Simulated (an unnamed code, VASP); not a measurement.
# One calculation of TiSn3O8, two programs

```xyz
12
Lattice="3.3756 -3.3811 0.0000 3.3756 3.3811 0.0000 0.0000 0.0000 6.3608" Properties=species:S:1:pos:R:3 pbc="T T T"
Ti    0.0000    0.0000    0.0000
Sn    0.0000    0.0000    3.1804
Sn    3.3756    0.0000    1.5605
Sn    3.3756    0.0000    4.8004
O     4.7463    0.0000    0.0000
O     4.6838    0.0000    3.1804
O     3.3756   -2.0989    1.5162
O     3.3756   -2.0989    4.8447
O     2.0049    0.0000    0.0000
O     2.0674    0.0000    3.1804
O     3.3756    2.0989    1.5162
O     3.3756    2.0989    4.8447
```

Alike in both runs: functional PBE; k mesh 6 × 6 × 4; occupations gaussian, width 0.02 eV; no spin polarisation.

The unnamed code relaxed the structure, and its values are those at the end. VASP's run is a single point on that final structure, the one shown.

|  | VASP | unnamed code |
| --- | --- | --- |
| version | VASP 6.6.1 | unnamed code |
| potentials or method | VASP PAW PBE potentials, release 64 (Ti_sv, Sn_d, O) | scalar-relativistic, plane waves, PAW |
| plane-wave cutoff (eV) | 520 | 420 |
| valence electrons in the cell | 102 | 102 |

The unnamed code gave:

| Item | Value |
| --- | --- |
| gap on the k mesh at the Fermi level (eV) | 1.76 |
| least direct gap on the mesh (eV) | 1.86 |
| pressure (GPa) | 0.0 |
| rms of the force components (eV/Å) | 0.002 |

Question: Which values does VASP return?

Answer: gap on the k mesh at the Fermi level (eV): 1.73; least direct gap on the mesh (eV): 1.85; pressure (GPa): 0.6; rms of the force components (eV/Å): 0.011.

Cost of the runs:

- unnamed code: 28 s of wall time on 4 threads of an Arm Neoverse V1, started by `dft run input.yaml --threads 4 --pin off --max-ram 8192MiB --backend cpu --events-out ev --progress --plain --runs-dir out`.

Each time is that of a single run on a shared host, so it is rough. The unnamed code's time covers its whole relaxation, of 4 steps. The unnamed code was a development build.
